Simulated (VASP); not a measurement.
A run of VASP 6.6.1 is set up as follows.

File POSCAR:

```
Pt
1.0
   -1.6317466000      1.6317466000      1.5604567000
    1.6317466000     -1.6317466000      1.5604567000
    1.6317466000      1.6317466000     -1.5604567000
Pt
1
Direct
    0.0000000000      0.0000000000      0.0000000000
```

Contents of INCAR.step1:

```
  ALGO = Normal
  EDIFF = 1E-4
  ENCUT = 520
  GGA = PE
  ISMEAR = 0
  LASPH = True
  LCHARG = False
  LREAL = False
  LWAVE = True
  NBANDS = 11
  NELM = 80
  PREC = Accurate
  SIGMA = 0.15
```

INCAR.step2

```
  ALGO = Normal
  EDIFF = 1E-7
  ENCUT = 520
  ISIF = 2
  ISMEAR = 0
  ISTART = 1
  LASPH = True
  LCHARG = False
  LMIXTAU = True
  LREAL = False
  LWAVE = False
  METAGGA = R2SCAN
  NBANDS = 11
  NELM = 80
  PREC = Accurate
  SIGMA = 0.15
```

The input KPOINTS:

```
k-points
0
Gamma
  22 22 22
```

Potentials or basis: VASP PAW PBE potentials, release 64 (Pt).

Run with:

```bash
$ cat potpaw_PBE.64/Pt/POTCAR > POTCAR
$ cp INCAR.step1 INCAR
$ mpirun -np 1 vasp_std > vasp.out
$ cp INCAR.step2 INCAR
$ mpirun -np 1 vasp_std > vasp.out
```

(1) Estimate the band gap on the k mesh.

(2) Predict the pressure.

Answers

(1) zero (bands 5 and 6 overlap by 2.13 eV).

(2) -14.9 GPa.

Caveat: the cell differs from its parent crystal (strain +0.030 along x and y, -0.015 along z); the cell stands under tension; the PAW data sets were made with another functional, which shifts forces and pressure a little; spin-orbit coupling is left out, which moves the levels of the heavy elements.

Time and hardware: the r2SCAN single point behind this needed 11 min on one MPI rank of Intel Xeon 8259CL. The host was shared with other jobs.
